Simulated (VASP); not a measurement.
Set up this calculation in VASP 6.6.1, as the native input.

```
Task                   : relaxation of cell and atoms
Functional             : PBE
Potentials or basis    : VASP PAW PBE potentials, release 64 (Nb_sv)
Cutoff                 : 600 eV
k mesh                 : 11 × 11 × 11
Occupations            : fermi-dirac, width 0.08 eV
Spin                   : no spin polarisation
Dipole correction      : no
Further INCAR settings : ALGO = Normal; EDIFF = 1e-06; IBRION = 2; EDIFFG = -0.005; NSW = 100; ISIF = 3
```

The structure of Nb lies in POSCAR:

```
Nb
1.0
    0.0000000000      3.2195088072      3.2195088072
    3.2195088072      0.0000000000      3.2195088072
    3.2195088072      3.2195088072      0.0000000000
Nb
2
Direct
    0.0000000000      0.0000000000      0.0000000000
    0.2500000000      0.2500000000      0.2500000000
```

This isn't the form of Nb at room conditions, which is bcc.

The input as run:

INCAR

```
  ALGO = Normal
  EDIFF = 1E-6
  EDIFFG = -0.005
  ENCUT = 600
  GGA = PE
  IBRION = 2
  ISIF = 3
  ISMEAR = -1
  LASPH = T
  LCHARG = F
  LREAL = F
  LWAVE = F
  NELM = 80
  NSW = 100
  PREC = Accurate
  SIGMA = 0.08
```

KPOINTS

```
k-points
0
Gamma
  11 11 11
```

Potentials or basis: VASP PAW PBE potentials, release 64 (Nb_sv).

Run with:

```console
$ cat potpaw_PBE.64/Nb_sv/POTCAR > POTCAR
$ mpirun -np 1 vasp_std > vasp.out
```

Results of the run:

```
Relaxed volume                        : 25.83 Å³/atom
Relaxed cell                          : a = 4.180 Å, b = 4.180 Å, c = 4.180 Å, α = 60.00°, β = 60.00°, γ = 60.00°
Space group after relaxing (to 0.1 Å) : Fd-3m (No. 227)
Energy gained by relaxing             : 293.0 meV/atom
Ionic steps                           : 3
Pressure after relaxing               : 0.0 GPa
Band gap on the k mesh                : zero (bands 13 and 14 overlap by 1.02 eV)
```

Caveat: the volume moved by over 15 % at a fixed basis, so the end points are rough.

It took 83 s on 1 thread of Intel(R) Xeon(R) 6975P-C (Granite Rapids), on a shared host, peak memory 0.25 GiB.
